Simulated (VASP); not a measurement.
# Te2Mo in VASP: single point with PBEsol+D4

Aim: the single point of Te2Mo with PBEsol+D4.

All numbers are computed with VASP 6.6.1; they aren't measurements. Logs are shortened: lines on timing, memory, paths and dates and some standing lists are left out, and cuts for length are marked.

**1. The cell of the first run**

The cell holds a sheet with vacuum, 3 atoms: a = 3.462 Å, b = 3.462 Å, c = 31.040 Å, α = 90.00°, β = 90.00°, γ = 120.00°.

**2. Single point, PBEsol+D4**

Contents of INCAR:

```
SYSTEM = Te2Mo
PREC = Accurate
ENCUT = 400
EDIFF = 1E-6
ISMEAR = 0
SIGMA = 0.03
LREAL = .False.
LASPH = .True.
NELM = 120
ALGO = Normal
ISIF = 2
LWAVE = .False.
LCHARG = .False.
LDIPOL = .True.
IDIPOL = 3
DIPOL = 0.5 0.5 0.284
GGA = PS
IVDW = 13
NBANDS = 20
GGA_COMPAT = .False.
NELMDL = -8
```

Contents of KPOINTS:

```
Automatic mesh
0
Gamma
  12 12 1
  0 0 0
```

Contents of POSCAR:

```
Te2Mo
1.0
    3.4622447834      0.0000000000      0.0000000000
   -1.7311223917      2.9983919365      0.0000000000
    0.0000000000      0.0000000000     31.0400000020
Te Mo
2 1
Direct
    0.6666666667      0.3333333333      0.2255042571
    0.6666666667      0.3333333333      0.3421503820
    0.3333333333      0.6666666667      0.2838273196
```

Potentials or basis: VASP PAW PBE potentials, release 64 (Te, Mo_sv).

Command:

```sh
$ cat potpaw_PBE.64/Te/POTCAR potpaw_PBE.64/Mo_sv/POTCAR > POTCAR
$ mpirun -np 1 vasp_std > vasp.out
```

OUTCAR:

```text
SYSTEM = Te2Mo
   PREC = Accurate
   ENCUT = 400
   EDIFF = 1E-6
   ISMEAR = 0
   LREAL = .False.
   LASPH = .True.
   NELM = 120
   ISIF = 2
   GGA = PS
   IVDW = 13
   NELMDL = -8

 ion  position               nearest neighbor table
   1  0.667  0.333  0.226-   3 2.70   3 2.70   3 2.70   2 3.62
   2  0.667  0.333  0.342-   3 2.70   3 2.70   3 2.70   1 3.62
   3  0.333  0.667  0.284-   2 2.70   2 2.70   2 2.70   1 2.70   1 2.70   1 2.70

  LATTYP: Found a hexagonal cell.
 ALAT       =     3.4622447834
 C/A-ratio  =     8.9652817591

  Lattice vectors:

 A1 = (   3.4622447834,   0.0000000000,   0.0000000000)
 A2 = (  -1.7311223917,   2.9983919365,   0.0000000000)
 A3 = (   0.0000000000,   0.0000000000,  31.0400000020)

Analysis of symmetry for initial positions (statically):
=====================================================================
 Subroutine PRICEL returns:
 Original cell was already a primitive cell.

 Routine SETGRP: Setting up the symmetry group for a
 hexagonal supercell.

 Subroutine GETGRP returns: Found 12 space group operations
 (whereof  6 operations were pure point group operations)
 out of a pool of 24 trial point group operations.

The static configuration has the point symmetry C_3v.
 The point group associated with its full space group is D_3h.

Analysis of symmetry for dynamics (positions and initial velocities):
=====================================================================
 Subroutine PRICEL returns:
 Original cell was already a primitive cell.

 Routine SETGRP: Setting up the symmetry group for a
 hexagonal supercell.

 Subroutine GETGRP returns: Found 12 space group operations
 (whereof  6 operations were pure point group operations)
 out of a pool of 24 trial point group operations.

The dynamic configuration has the point symmetry C_3v.
 The point group associated with its full space group is D_3h.

 Subroutine INISYM returns: Found 12 space group operations
 (whereof  6 operations are pure point group operations),
 and found     1 'primitive' translations

----------------------------------------------------------------------------------------

                                     Primitive cell

  volume of cell :     322.2314

  direct lattice vectors                    reciprocal lattice vectors
     3.462244783  0.000000000  0.000000000     0.288829954  0.166756051  0.000000000
    -1.731122392  2.998391937  0.000000000     0.000000000  0.333512103  0.000000000
     0.000000000  0.000000000 31.040000002     0.000000000  0.000000000  0.032216495

  length of vectors
     3.462244783  3.462244783 31.040000002     0.333512103  0.333512103  0.032216495

  position of ions in fractional coordinates (direct lattice)
     0.666666667  0.333333333  0.225504257
     0.666666667  0.333333333  0.342150382
     0.333333333  0.666666667  0.283827320

  ion indices of the primitive-cell ions
   primitive index   ion index
                 1           1
                 2           2
                 3           3

----------------------------------------------------------------------------------------

 KPOINTS: Automatic mesh

Automatic generation of k-mesh.
 Grid dimensions read from file:
 generate k-points for:   12   12    1

 Generating k-lattice:

  Cartesian coordinates                     Fractional coordinates (reciprocal lattice)
     0.024069163  0.013896338  0.000000000     0.083333333  0.000000000  0.000000000
     0.000000000  0.027792675  0.000000000     0.000000000  0.083333333  0.000000000
     0.000000000  0.000000000  0.032216495     0.000000000  0.000000000  1.000000000

  Length of vectors
     0.027792675  0.027792675  0.032216495

  Shift w.r.t. Gamma in fractional coordinates (k-lattice)
     0.000000000  0.000000000  0.000000000

 Subroutine IBZKPT returns following result:
 ===========================================

 Found     19 irreducible k-points:

 Following reciprocal coordinates:
            Coordinates               Weight
  0.000000  0.000000  0.000000      1.000000
  0.083333  0.000000  0.000000      6.000000
  0.166667  0.000000  0.000000      6.000000
  0.250000  0.000000  0.000000      6.000000
  0.333333  0.000000  0.000000      6.000000
  0.416667  0.000000  0.000000      6.000000
[... 11 lines left out ...]
  0.333333  0.250000  0.000000     12.000000
  0.333333  0.333333  0.000000      2.000000
   k-points           NKPTS =     19   k-points in BZ     NKDIM =     19   number of bands    NBANDS=     20
   number of dos      NEDOS =    301   number of ions     NIONS =      3
   total plane-waves  NPLWV = 120960
   dimension x,y,z NGX =    24 NGY =   24 NGZ =  210
   dimension x,y,z NGXF=    48 NGYF=   48 NGZF=  420
   ions per type =               2   1
   NGX,Y,Z   is equivalent  to a cutoff of  11.52, 11.52, 11.25 a.u.
   NGXF,Y,Z  is equivalent  to a cutoff of  23.05, 23.05, 22.49 a.u.
 SYSTEM =  Te2Mo
   PREC   = accura    normal or accurate (medium, high low for compatibility)
   ISTART =      0    job   : 0-new  1-cont  2-samecut
   ICHARG =      2    charge: 1-file 2-atom 10-const
   ISPIN  =      1    spin polarized calculation?
   LNONCOLLINEAR =      F non collinear calculations
   LSORBIT =      F    spin-orbit coupling
   LASPH  =      T    aspherical Exc in radial PAW
   ENCUT  =  400.0 eV  29.40 Ry    5.42 a.u.   5.65  5.65 50.62*2*pi/ulx,y,z
   NELM   =    120;   NELMIN=  2; NELMDL= -8     # of ELM steps
   EDIFF  = 0.1E-05   stopping-criterion for ELM
   LREAL  =      F    real-space projection
   EDIFFG = 0.1E-04   stopping-criterion for IOM
   NSW    =      0    number of steps for IOM
   IBRION =     -1    ionic relax: 0-MD 1-quasi-New 2-CG
   NFREE  =      0    steps in history (QN), initial steepest desc. (CG)
   ISIF   =      2    stress and relaxation
   ISYM   =      2    0-nonsym 1-usesym 2-fastsym
   POTIM  = 0.5000    time-step for ionic-motion
   TEBEG  =    0.0;   TEEND  =   0.0 temperature during run
   PSTRESS=    0.0 pullay stress
   NELECT =      26.0000    total number of electrons
   NUPDOWN=      -1.0000    fix difference up-down
   EMIN   =  10.00;   EMAX   =-10.00  energy-range for DOS
   EFERMI =   0.00;   METHOD = LEGACY
   ISMEAR =     0;   SIGMA  =   0.03  broadening in eV -4-tet -1-fermi 0-gaus
   EFERMI_NEDOS =   21; number of points for ismear=-14 and -15
   IALGO  =     38    algorithm
   IMIX   =      4    mixing-type and parameters
     AMIX     =   0.40;   BMIX     =  1.00
     AMIX_MAG =   1.60;   BMIX_MAG =  1.00
  volume/ion in A,a.u.               =     107.41       724.84
  Fermi-wavevector in a.u.,A,eV,Ry     =   0.707419  1.336828  6.808920  0.500441
  Thomas-Fermi vector in A             =   1.793462
   LORBIT       =      0    0 simple, 1 ext, 2 COOP (PROOUT), +10 PAW based schemes
   GGA     = PS    functional components
   LHFCALC =     F    Hartree Fock is set to
   AEXX    =    0.0000 exact exchange contribution
   IVDW    =    13    specifies the selected vdW correction
   LEPSILON=     F    determine dielectric tensor
   LRPA    =     F    only Hartree local field effects (RPA)
 non-spin polarized calculation
 Gauss-broadening in eV      SIGMA  =   0.03
  energy-cutoff  :      400.00
  volume of cell :      322.23
 maximum number of plane-waves:      5891
 NGX is ok and might be reduce to    24

 dipolmoment           0.000000      0.000000     -0.000005 electrons x Angstroem

 number of electron      26.0000002 magnetization

 dipolmoment           0.000000      0.000000      0.000003 electrons x Angstroem

 Free energy of the ion-electron system (eV)
  ---------------------------------------------------
  ext. energy  EPLUGINS =         0.00000000
  ---------------------------------------------------
  free energy    TOTEN  =       -19.60751256 eV

  energy without entropy =      -19.60751256  energy(sigma->0) =      -19.60751256

 E-fermi :  -1.6205     XC(G=0):  -2.7953

 val. band max:       -1.9441041725   @ k =   0.3333   0.3333   0.0000
 cond. band min:      -0.6704369089   @ k =   0.3333   0.3333   0.0000
 fundamental gap:      1.2736672636
 Fermi energy:        -1.6205337934

 k-point     1 :       0.0000    0.0000    0.0000
  band No.  band energies     occupation
      1     -62.4459      2.00000
      2     -36.6832      2.00000
      3     -36.5021      2.00000
      4     -36.5021      2.00000
      5     -14.8252      2.00000
      6     -13.8603      2.00000
[... 12 lines left out ...]
     19       2.5971      0.00000
     20       2.9957      0.00000

 k-point     2 :       0.0833    0.0000    0.0000
  band No.  band energies     occupation
      1     -62.4451      2.00000
      2     -36.6808      2.00000
      3     -36.5128      2.00000
      4     -36.5046      2.00000
      5     -14.7207      2.00000
      6     -13.7871      2.00000
[... 12 lines left out ...]
     19       2.7194      0.00000
     20       3.1162      0.00000

 k-point     3 :       0.1667    0.0000    0.0000
  band No.  band energies     occupation
      1     -62.4428      2.00000
      2     -36.6743      2.00000
      3     -36.5418      2.00000
      4     -36.5113      2.00000
      5     -14.4163      2.00000
      6     -13.5739      2.00000
[... 12 lines left out ...]
     19       3.0742      0.00000
     20       3.4610      0.00000

 k-point     4 :       0.2500    0.0000    0.0000
  band No.  band energies     occupation
      1     -62.4397      2.00000
      2     -36.6655      2.00000
      3     -36.5810      2.00000
      4     -36.5205      2.00000
      5     -13.9422      2.00000
      6     -13.2442      2.00000
[... 314 lines left out ...]
 k-point    18 :       0.3333    0.2500    0.0000
  band No.  band energies     occupation
      1     -62.4323      2.00000
      2     -36.6446      2.00000
      3     -36.6319      2.00000
      4     -36.5834      2.00000
      5     -12.3537      2.00000
      6     -12.1644      2.00000
[... 12 lines left out ...]
     19       4.1024      0.00000
     20       5.2134      0.00000

 k-point    19 :       0.3333    0.3333    0.0000
  band No.  band energies     occupation
      1     -62.4319      2.00000
      2     -36.6434      2.00000
      3     -36.6207      2.00000
      4     -36.6010      2.00000
      5     -12.2399      2.00000
      6     -12.0842      2.00000
[... 12 lines left out ...]
     19       3.2777      0.00000
     20       5.4048      0.00000

------------------------ aborting loop because EDIFF is reached ----------------------------------------

 vacuum level on the upper side and lower side of the slab       (xc-potential included)        -0.007        -0.008

  DFT-D4 for vdW energy calculation

  Edisp (eV):   -0.68721

  FORCE on cell =-STRESS in cart. coord.  units (eV):
  Direction    XX          YY          ZZ          XY          YZ          ZX
  --------------------------------------------------------------------------------------
  -------------------------------------------------------------------------------------
  Total      -0.03610    -0.03610     0.01394     0.00000     0.00000     0.00000
  in kB      -0.17949    -0.17949     0.06929     0.00000     0.00000     0.00000
  external pressure =       -0.10 kB  Pullay stress =        0.00 kB

 VOLUME and BASIS-vectors are now :
 -----------------------------------------------------------------------------
  energy-cutoff  :      400.00
  volume of cell :      322.23
      direct lattice vectors                 reciprocal lattice vectors
     3.462244783  0.000000000  0.000000000     0.288829954  0.166756051  0.000000000
    -1.731122392  2.998391937  0.000000000     0.000000000  0.333512103  0.000000000
     0.000000000  0.000000000 31.040000002     0.000000000  0.000000000  0.032216495

 POSITION                                       TOTAL-FORCE (eV/Angst)
 -----------------------------------------------------------------------------------
      1.73112      0.99946      6.99965         0.000000     -0.000000     -0.029198
      1.73112      0.99946     10.62035         0.000000     -0.000000      0.029198
     -0.00000      1.99893      8.81000        -0.000000      0.000000     -0.000000
 -----------------------------------------------------------------------------------
    total drift:                                0.000001     -0.000000     -0.000013

  FREE ENERGIE OF THE ION-ELECTRON SYSTEM (eV)
  ---------------------------------------------------
  free  energy   TOTEN  =       -20.2947204375 eV

  energy  without entropy=      -20.2947204375  energy(sigma->0) =      -20.29472044

 vacuum level on the upper side and lower side of the slab         2.963         2.963
```

It took 3.3 min on 1 thread of Intel Xeon (Emerald Rapids), shared host; peak memory 0.38 GiB.

What came out:

| Quantity | Value |
| --- | --- |
| Free energy | -20.2947 eV |
| Largest force | 0.029 eV/Å |
| Band gap on the k mesh | 1.27 eV |
| Dispersion energy per atom | -0.229 eV |

Forces in eV/Å, atoms in the order of the input:
```
Te   0.000  0.000 -0.029
Te   0.000  0.000  0.029
Mo   0.000  0.000  0.000
```

Caveat: the PAW data sets were made with another functional, which shifts forces and pressure a little; spin-orbit coupling is left out, which moves the levels of the heavy elements.
